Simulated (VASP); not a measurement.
Wanted: the native input for a VASP 6.6.1 run.

| Quantity | Value |
| --- | --- |
| Task | single point |
| Functional | r2SCAN |
| Dispersion | rVV10 |
| Potentials or basis | VASP PAW PBE potentials, release 64 (Na_pv, Se, Sc_sv) |
| Cutoff | 520 eV |
| k mesh | 6 × 6 × 2 |
| Occupations | fermi-dirac, width 0.03 eV |
| Spin | no spin polarisation |
| Dipole correction | no |
| Further INCAR settings | ALGO = Normal; EDIFF = 1e-06; NBANDS = 40 |

NaScSe2:

```xyz
8
Lattice="3.9733 0.0000 0.0000 0.0000 3.9733 0.0000 0.0000 0.0000 11.5283" Properties=species:S:1:pos:R:3 pbc="T T T"
Na    1.9867    0.0000   10.2508
Na    0.0000    1.9867    1.2774
Se    1.9867    0.0000    1.7125
Se    0.0000    1.9867    4.5301
Se    1.9867    0.0000    6.9982
Se    0.0000    1.9867    9.8157
Sc    1.9867    0.0000    4.1519
Sc    0.0000    1.9867    7.3763
```

These files were run (other wordings do the same):

POSCAR

```
NaScSe2
1.0
    3.9733256228      0.0000000000      0.0000000000
    0.0000000000      3.9733256228      0.0000000000
    0.0000000000      0.0000000000     11.5282596670
Na Se Sc
2 4 2
Direct
    0.5000000000      0.0000000000      0.8891906690
    0.0000000000      0.5000000000      0.1108093310
    0.5000000000      0.0000000000      0.1485519148
    0.0000000000      0.5000000000      0.3929546358
    0.5000000000      0.0000000000      0.6070453642
    0.0000000000      0.5000000000      0.8514480852
    0.5000000000      0.0000000000      0.3601522231
    0.0000000000      0.5000000000      0.6398477769
```

INCAR.step1

```
SYSTEM = NaScSe2
PREC = Accurate
ENCUT = 520
ISMEAR = -1
SIGMA = 0.03
LREAL = .False.
LASPH = .True.
NELM = 60
NBANDS = 40
GGA = PE
ALGO = Normal
EDIFF = 1E-4
LWAVE = .True.
LCHARG = .False.
```

INCAR.step2

```
SYSTEM = NaScSe2
PREC = Accurate
ENCUT = 520
EDIFF = 1E-6
ISMEAR = -1
SIGMA = 0.03
LREAL = .False.
LASPH = .True.
NELM = 60
ALGO = Normal
ISIF = 2
LWAVE = .False.
LCHARG = .False.
METAGGA = R2SCAN
LMIXTAU = .True.
LUSE_VDW = .True.
IVDW_NL = 2
BPARAM = 11.95
CPARAM = 0.0093
NBANDS = 40
ISTART = 1
```

KPOINTS

```
Automatic mesh
0
Gamma
  6 6 2
  0 0 0
```

Potentials or basis: VASP PAW PBE potentials, release 64 (Na_pv, Se, Sc_sv).

The run is started by

```console
$ cat potpaw_PBE.64/Na_pv/POTCAR potpaw_PBE.64/Se/POTCAR potpaw_PBE.64/Sc_sv/POTCAR > POTCAR
$ cp INCAR.step1 INCAR
$ mpirun -np 1 vasp_std > vasp.out
$ cp INCAR.step2 INCAR
$ mpirun -np 1 vasp_std > vasp.out
```

It gave:

```json
{
 "Pressure": "0.2 GPa",
 "Largest force": "0.065 eV/Å",
 "Band gap on the k mesh": "0.34 eV"
}
```

Caveat: semilocal functionals underestimate gaps, and a narrow one can read as zero; the PAW data sets were made with another functional, which shifts forces and pressure a little.

Run time: 13 min on 1 thread of AMD EPYC 7R43 64-Core Processor (Zen 3), on a shared host, peak memory 0.63 GiB.
